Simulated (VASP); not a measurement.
Write the native input for VASP 6.6.1 that does the following.

| Quantity | Value |
| --- | --- |
| Task | single point |
| Functional | HSE06 |
| Potentials or basis | VASP PAW PBE potentials, release 64 (Al, Ga_d, O) |
| Cutoff | 520 eV |
| k mesh | 1 × 1 × 1 |
| Occupations | fermi-dirac, width 0.05 eV |
| Spin | no spin polarisation |
| Dipole correction | no |
| Grid for exact exchange (PRECFOCK) | Fast |
| Further INCAR settings | LREAL = Auto; ALGO = Normal; EDIFF = 1e-07; NBANDS = 490 |
| Share of exact exchange | 0.25 |
| Screening parameter | 0.2079 1/Å |

Crystal: Al15GaO24.

```xyz
160
Lattice="11.8548 0.0000 -0.0254 0.0000 11.7031 0.0000 -2.7152 0.0000 10.9529" Properties=species:S:1:pos:R:3 pbc="T T T"
Al    4.5803    1.4579    1.1092
Al    3.2221    1.4561    6.5862
Al    4.5960    4.3851    1.1050
Al    3.2359    4.3877    6.5829
Al    4.5904    7.3180    1.1077
Al    3.2178    7.3191    6.5857
Al    4.5876   10.2421    1.1062
Al    3.2160   10.2407    6.5829
Al    1.4465    1.4424    1.7395
Al    0.0879    1.4440    7.2164
Al    1.4714    7.3384    1.7288
Al    0.0884    7.3242    7.2338
Al    1.4538   10.2436    1.7249
Al    0.0856   10.2491    7.2311
Al   -0.0001    0.0100    4.3589
Al   -1.3703   11.7005    9.8331
Al   -0.0172    2.9108    4.3360
Al   -1.3735    2.9097    9.8175
Al   -0.0072    5.8504    4.3402
Al   -1.3778    5.8652    9.8140
Al   -1.3694    8.7801    9.8335
Al   10.5027   11.6989    1.0943
Al    9.1444   11.6996    6.5653
Al   10.4723    2.8970    1.0802
Al    9.1275    2.9101    6.5590
Al    9.1266    5.8641    6.5587
Al   10.4942    8.7953    1.0901
Al    9.1482    8.7798    6.5689
Al    7.3708    0.0011    1.7153
Al    6.0105   11.7003    7.1949
Al    7.3665    2.9229    1.7233
Al    6.0062    2.9220    7.1946
Al    7.3590    5.8481    1.7214
Al    6.0081    5.8529    7.1914
Al    7.3707    8.7783    1.7179
Al    6.0057    8.7799    7.1931
Al    3.1387   11.6994    3.7287
Al    1.7840   11.7004    9.2102
Al    3.1341    2.9137    3.7422
Al    1.7798    2.9181    9.2155
Al    3.1350    5.8586    3.7398
Al    1.7842    5.8568    9.2174
Al    3.1466    8.7842    3.7301
Al    1.7820    8.7795    9.2137
Al    5.9240    1.4599    4.3459
Al    4.5676    1.4616    9.8220
Al    5.9161    4.3854    4.3452
Al    4.5724    4.3867    9.8214
Al    5.9146    7.3162    4.3475
Al    4.5717    7.3148    9.8227
Al    5.9265   10.2422    4.3453
Al    4.5710   10.2397    9.8203
Al    9.0454    1.4559    3.7111
Al    7.6894    1.4536    9.1868
Al    9.0414    4.3841    3.7243
Al    7.6947    4.3777    9.1707
Al    9.0215    7.3158    3.7219
Al    7.6890    7.3301    9.1698
Al    9.0361   10.2453    3.7141
Al    7.6938   10.2418    9.1905
Ga    1.4638    4.3829    1.6987
Ga    0.0893    4.3856    7.1763
Ga   -0.0083    8.7755    4.3565
Ga   10.4825    5.8699    1.0836
O     2.8213    1.4496    4.8721
O     1.4697    1.4537   10.3463
O     2.8030    4.3875    4.8725
O     1.4495    4.3878   10.3485
O     2.8242    7.3264    4.8680
O     1.4727    7.3195   10.3490
O     2.8121   10.2406    4.8665
O     1.4632   10.2423   10.3463
O     3.2934    1.4509    2.3714
O     1.9333    1.4526    7.8477
O     3.3304    4.3861    2.3927
O     1.9691    4.3872    7.8697
O     3.3047    7.3178    2.3674
O     1.9376    7.3176    7.8565
O     3.2988   10.2499    2.3658
O     1.9325   10.2459    7.8539
O    -0.9646    1.4556    4.0590
O    -2.3215    1.4527    9.5340
O    -0.9499    4.3840    4.0760
O    -2.3043    4.3869    9.5489
O    -1.0015    7.2662    4.0473
O    -2.3238    7.3245    9.5351
O    -0.9888   10.2925    4.0554
O    -2.3144   10.2398    9.5415
O     1.7649   11.6972    0.5913
O     0.4071   11.6931    6.0747
O     1.8018    2.8566    0.5625
O     0.4291    2.8625    6.0399
O     1.7861    5.9113    0.5619
O     0.4334    5.9135    6.0445
O     1.7903    8.7931    0.5825
O     0.4358    8.7854    6.1256
O     8.7120    0.0027    4.8557
O     7.3712   11.6998   10.3316
O     8.7236    2.9171    4.8469
O     7.3667    2.9206   10.3162
O     8.6976    5.8484    4.8558
O     7.3410    5.8547   10.2660
O     8.7296    8.7815    4.8561
O     7.3671    8.7793   10.3273
O     1.2907   11.6951    3.0961
O    -0.0713   11.6966    8.5774
O     1.3008    2.8695    3.1154
O    -0.0624    2.8753    8.5878
O     1.3011    5.9031    3.1106
O    -0.0626    5.8994    8.5911
O     1.3314    8.7899    3.0580
O    -0.0679    8.7832    8.5855
O     9.2027    0.0024    2.3483
O     7.8521   11.7001    7.8282
O     9.2015    2.9215    2.3564
O     7.8481    2.9202    7.8276
O     9.1626    5.8478    2.3954
O     7.8448    5.8549    7.8196
O     9.2044    8.7780    2.3531
O     7.8521    8.7796    7.8254
O     5.5300    0.0001    1.3942
O     4.1660   11.6980    6.8728
O     5.5258    2.9189    1.3931
O     4.1645    2.9188    6.8699
O     5.5264    5.8517    1.3942
O     4.1649    5.8568    6.8682
O     5.5295    8.7809    1.3949
O     4.1613    8.7815    6.8714
O     4.9844   11.7011    4.0570
O     3.6305   11.7013    9.5331
O     4.9782    2.9198    4.0628
O     3.6274    2.9246    9.5372
O     4.9792    5.8514    4.0619
O     3.6319    5.8507    9.5386
O     4.9840    8.7831    4.0558
O     3.6303    8.7779    9.5348
O     7.6994    1.4647    0.5820
O     6.3355    1.4610    6.0604
O     7.6933    4.3867    0.5857
O     6.3266    4.3851    6.0588
O     7.6967    7.3108    0.5863
O     6.3321    7.3180    6.0581
O     7.6968   10.2398    0.5820
O     6.3350   10.2395    6.0592
O     7.2096    1.4597    3.0793
O     5.8549    1.4576    8.5558
O     7.2011    4.3776    3.0827
O     5.8522    4.3814    8.5478
O     7.1989    7.3239    3.0830
O     5.8508    7.3239    8.5476
O     7.2128   10.2409    3.0802
O     5.8592   10.2404    8.5561
O    11.4465    1.4568    1.3763
O    10.0887    1.4599    6.8535
O    11.4298    4.3350    1.3793
O    10.0394    4.3875    6.8428
O    11.4852    7.3739    1.3877
O    10.0912    7.3146    6.8522
O    11.4530   10.2441    1.3798
O    10.0926   10.2401    6.8566
```

The input as run:

POSCAR

```
Al15GaO24
1.0
   11.8548160000      0.0000000000     -0.0254000000
    0.0000000000     11.7030630000      0.0000000000
   -2.7152140000      0.0000000000     10.9529190000
Al Ga O
60 4 96
Direct
    0.4097770000      0.1245780000      0.1022200000
    0.4097410000      0.1244200000      0.6022660000
    0.4110120000      0.3746980000      0.1018390000
    0.4108340000      0.3749230000      0.6019670000
    0.4106030000      0.6253040000      0.1020890000
    0.4093690000      0.6254020000      0.6022230000
[... 152 lines left out ...]
    0.9954890000      0.8753320000      0.1282860000
    0.9952630000      0.8749900000      0.6283190000
```

INCAR.step1

```
ALGO     = Normal         # electronic algorithm
EDIFF    = 1E-5           # SCF threshold, eV
ENCUT    = 520            # plane-wave cutoff, eV
GGA      = PE             # functional
ISIF     = 2              # what is computed and relaxed
ISMEAR   = -1             # smearing method
LASPH    = True           # aspherical terms in the spheres
LREAL    = Auto         
LWAVE    = True           # write WAVECAR
NBANDS   = 490            # bands
NCORE    = 2            
NELM     = 100            # most SCF steps
PREC     = Accurate       # precision mode
SIGMA    = 0.05           # smearing width, eV
```

INCAR.step2

```
ALGO     = Normal         # electronic algorithm
EDIFF    = 1E-7           # SCF threshold, eV
ENCUT    = 520            # plane-wave cutoff, eV
GGA      = PE             # functional
HFSCREEN = 0.2079         # screening, 1/A
ISIF     = 2              # what is computed and relaxed
ISMEAR   = -1             # smearing method
ISTART   = 1            
LASPH    = True           # aspherical terms in the spheres
LCHARG   = True           # write CHGCAR
LELF     = True           # ELF
LHFCALC  = True           # exact exchange
LREAL    = Auto         
LVHAR    = True         
LWAVE    = False          # write WAVECAR
NBANDS   = 490            # bands
NELM     = 100            # most SCF steps
PREC     = Accurate       # precision mode
PRECFOCK = Fast         
SIGMA    = 0.05           # smearing width, eV
```

KPOINTS

```
k-points
0
Gamma
  1 1 1
```

Potentials or basis: VASP PAW PBE potentials, release 64 (Al, Ga_d, O).

Run with:

```console
$ cat potpaw_PBE.64/Al/POTCAR potpaw_PBE.64/Ga_d/POTCAR potpaw_PBE.64/O/POTCAR > POTCAR
$ cp INCAR.step1 INCAR
$ mpirun -np 8 vasp_gam > vasp.out
$ cp INCAR.step2 INCAR
$ mpirun -np 8 vasp_gam > vasp.out
```

Results of the run:

The pressure is -2.1 GPa and the largest force is 0.194 eV/Å. The band gap on the k mesh is 6.21 eV.

Caveat: the k points lie up to 0.57 Å⁻¹ apart; the PAW data sets were made with another functional, which shifts forces and pressure a little.

Wall time 84 min on 8 MPI ranks on Intel(R) Xeon(R) Platinum 8259CL CPU @ 2.50GHz (Skylake/Cascade Lake) (shared host), peak memory 0.98 GiB a rank.
